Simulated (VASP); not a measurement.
Input of a VASP 6.6.1 run:

The input POSCAR:

```
ScAl
1.0
    0.0000000000      0.0000000000      3.7712920000
   -4.3267980000      0.0000000000      0.0000000000
    2.1633990000     -5.2502190000      0.0000000000
Sc Al
2 2
Direct
    0.2500000000      0.8646810000      0.7293620000
    0.7500000000      0.1353190000      0.2706380000
    0.2500000000      0.5845050000      0.1690100000
    0.7624696597      0.4197397918      0.8322846033
```

INCAR.step1

```
PREC = Accurate ; ENCUT = 520
ISMEAR = 0 ; SIGMA = 0.05
LREAL = False ; LASPH = True
NELM = 80 ; NBANDS = 22
GGA = PE ; ALGO = Normal
EDIFF = 1E-4 ; LWAVE = True
LCHARG = False
```

Contents of INCAR.step2:

```
PREC = Accurate ; ENCUT = 520
EDIFF = 1E-6 ; ISMEAR = 0
SIGMA = 0.05 ; LREAL = False
LASPH = True ; NELM = 80
ALGO = Normal ; ISIF = 2
LWAVE = False ; LCHARG = False
METAGGA = R2SCAN ; LMIXTAU = True
NBANDS = 22 ; ISTART = 1
```

File KPOINTS:

```
Automatic mesh
0
Gamma
  10 8 8
```

Potentials or basis: VASP PAW PBE potentials, release 64 (Sc_sv, Al).

Run with:

```console
$ cat potpaw_PBE.64/Sc_sv/POTCAR potpaw_PBE.64/Al/POTCAR > POTCAR
$ cp INCAR.step1 INCAR
$ mpirun -np 1 vasp_std > vasp.out
$ cp INCAR.step2 INCAR
$ mpirun -np 1 vasp_std > vasp.out
```

(1) What does it give for the largest force?

(2) Predict the pressure.

(3) Estimate the band gap on the k mesh.

## Answers

(1) 0.369 eV/Å.

(2) -0.4 GPa.

(3) zero (bands 14 and 15 overlap by 1.23 eV).

Caveat: the PAW data sets were made with another functional, which shifts forces and pressure a little.

Cost: the r2SCAN single point behind this (4 atoms in its input) took 45 min on one MPI rank of virtual AMD Turin. The host was shared with other jobs, which can slow a run.
